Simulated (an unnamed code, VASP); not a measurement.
One calculation of GaSbH2, two programs

The input INCAR:

```
PREC = Accurate
ENCUT = 400
EDIFF = 1E-6
ISMEAR = 0
SIGMA = 0.05
LREAL = F
LASPH = T
NELM = 120
ALGO = Normal
ISIF = 2
LWAVE = F
LCHARG = F
LDIPOL = T
IDIPOL = 3
DIPOL = 0.5 0.5 0.322
GGA = PE
IVDW = 12
NBANDS = 18
GGA_COMPAT = F
NELMDL = -8
```

Contents of KPOINTS:

```
regular mesh
0
Gamma
  6 6 1
```

Contents of POSCAR:

```
GaSbH2
1.0
    4.3491655207      0.0000000000      0.0000000000
   -2.1745827604      3.7664878262      0.0000000000
    0.0000000000      0.0000000000     18.7051453226
Ga Sb H
1 1 2
Direct
    0.3333333333      0.6666666667      0.2515428371
    0.6666666667      0.3333333333      0.2138449037
    0.1535913633      0.5767962941      0.4119265149
   -0.1535913633      0.4232037059      0.4119265149
```

Input for the unnamed code:

```yaml
crystal:
  lattice:
    - [4.3491655207, 0.0, 0.0]
    - [-2.1745827604, 3.7664878262, 0.0]
    - [0.0, 0.0, 18.7051453226]
  atoms:
    - { symbol: Ga, position: [0.3333333333, 0.6666666667, 0.2515428371] }
    - { symbol: Sb, position: [0.6666666667, 0.3333333333, 0.2138449037] }
    - { symbol: H, position: [0.1535913633, 0.5767962941, 0.4119265149] }
    - { symbol: H, position: [-0.1535913633, 0.4232037059, 0.4119265149] }
basis:
  ecutwfc: 420
kpoints:
  mp_grid: { grid: [6, 6, 1] }
hamiltonian:
  xc: pbe
  pseudopotentials: { kind: paw, paw: { folder: soft_1 } }
  dispersion: d3bj
scf:
  occupations: { method: gaussian, width: 0.05 }
output:
  forces: true
  eigenvalues: true
efield:
  axis: 3
  dipole_correction: true
  ramp_width: 0.04
```

Alike in both runs: task single point; functional PBE; dispersion D3(BJ); k mesh 6 × 6 × 1; occupations gaussian, width 0.05 eV; no spin polarisation.

|  | VASP | unnamed code |
| --- | --- | --- |
| version | VASP 6.6.1 | unnamed code |
| potentials or method | VASP PAW PBE potentials, release 64 (Ga_d, Sb, H), cutoff 400 eV | scalar-relativistic, plane waves, PAW |
| valence electrons in the cell | 20 | 30 |

```csv
,VASP,unnamed code,unnamed code less VASP
gap on the k mesh at the Fermi level (eV),0.91,0.93,+0.020
least direct gap on the mesh (eV),0.91,0.93,+0.020
rms of the force components (eV/Å),1.872,1.869,-0.0028
```

Atom by atom the forces differ by 0.006 eV/Å (rms over components). VASP's potentials hold 20 valence electrons a cell and the unnamed code's 30, so a difference there can come from the potentials and not from the codes. The unnamed code's warnings: structure snapped to symmetry.

Spin-orbit coupling is off throughout.

Run times:

- unnamed code: 9.6 s of wall time on 1 thread of an Arm Neoverse V1, started by `dft run input.yaml --threads 1 --pin off --max-ram 3072MiB --backend cpu --events-out ev --progress --plain --runs-dir out`.

Each time is that of a single run on a shared host, so it is rough. A time includes anything else that the run computed. The unnamed code was a development build.
